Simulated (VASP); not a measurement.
Set up this calculation in VASP 6.6.1, as the native input.

```yaml
Task: single point
Functional: PBEsol
Dispersion: D4
Potentials_or_basis: VASP PAW PBE potentials, release 64 (Se, In_d)
Cutoff: 400 eV
k_mesh: 12 × 12 × 1
Occupations: gaussian, width 0.04 eV
Spin: no spin polarisation
Dipole_correction: yes
Further_INCAR_settings: ALGO = Normal; EDIFF = 1e-06; NBANDS = 27; NELMDL = -8
```

The structure of InSe lies in POSCAR:

```
InSe
1.0
    3.9664110441      0.0000000000      0.0000000000
   -1.9832055220      3.4350127261      0.0000000000
    0.0000000000      0.0000000000     26.9600000000
Se In
2 2
Direct
    0.0000000000      0.0000000000      0.5231166506
    0.0000000000      0.0000000000      0.7214304349
    0.6666666667      0.3333333333      0.5710947807
    0.6666666667      0.3333333333      0.6734460286
```

The input as run:

INCAR

```
SYSTEM = InSe
PREC = Accurate
ENCUT = 400
EDIFF = 1E-6
ISMEAR = 0
SIGMA = 0.04
LREAL = .False.
LASPH = .True.
NELM = 120
ALGO = Normal
ISIF = 2
LWAVE = .False.
LCHARG = .False.
LDIPOL = .True.
IDIPOL = 3
DIPOL = 0.5 0.5 0.622
GGA = PS
IVDW = 13
NBANDS = 27
GGA_COMPAT = .False.
NELMDL = -8
```

KPOINTS

```
Automatic mesh
0
Gamma
  12 12 1
  0 0 0
```

Potentials or basis: VASP PAW PBE potentials, release 64 (Se, In_d).

Command:

```bash
$ cat potpaw_PBE.64/Se/POTCAR potpaw_PBE.64/In_d/POTCAR > POTCAR
$ mpirun -np 1 vasp_std > vasp.out
```

Results of the run:

```
Largest force              : 0.022 eV/Å
Band gap on the k mesh     : 1.76 eV (least direct gap 1.84 eV)
Dispersion energy per atom : -0.136 eV
```

Caveat: the PAW data sets were made with another functional, which shifts forces and pressure a little; spin-orbit coupling is left out, which moves the levels of the heavy elements.

Wall time 6.5 min on 1 thread of Intel(R) Xeon(R) Processor (Emerald Rapids), on a shared host, peak memory 0.42 GiB.
